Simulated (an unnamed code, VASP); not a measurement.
## Two plane-wave programs on V2H

```
CELL_PARAMETERS angstrom
2.18926 -1.45971 -0.03483
2.18926 1.45971 -0.03483
-0.48895 0.00000 4.37672
ATOMIC_POSITIONS crystal
V 0.77084 0.77084 0.73196
V 0.22916 0.22916 0.26804
H 0.50000 0.50000 0.00000
```

Alike in both runs: functional PBEsol; k mesh 18 × 18 × 10; occupations gaussian, width 0.1 eV; no spin polarisation.

The unnamed code relaxed the structure, and its values are those at the end. VASP's run is a single point on that final structure, the one shown.

```csv
,VASP,unnamed code
version,VASP 6.6.1,unnamed code
potentials or method,"VASP PAW PBE potentials, release 64 (V_sv, H), cutoff 520 eV","scalar-relativistic, plane waves, PAW"
valence electrons in the cell,27,27
```

VASP gave:

- gap on the k mesh at the Fermi level (eV): none
- pressure (GPa): 0.2
- rms of the force components (eV/Å): 0.003

Estimate the unnamed code's values.

gap on the k mesh at the Fermi level (eV): none; pressure (GPa): 0.0; rms of the force components (eV/Å): 0.001.

VASP's potentials were made for PBE, not for PBEsol. A gap of «none» marks a metal or a gap that the smearing closes. The functional is the same, so the differences come from potentials, cutoffs and numerics.

Time and hardware:

- unnamed code: 135 s of wall time on 1 thread of an Arm Neoverse V1, started by `dft run input.yaml --threads 1 --pin off --max-ram 2560MiB --backend cpu --events-out ev --progress --plain --runs-dir out`.

Each time is that of a single run on a host shared with other jobs, which can slow it. The unnamed code's time covers its whole relaxation, of 5 steps. The unnamed code was a development build.
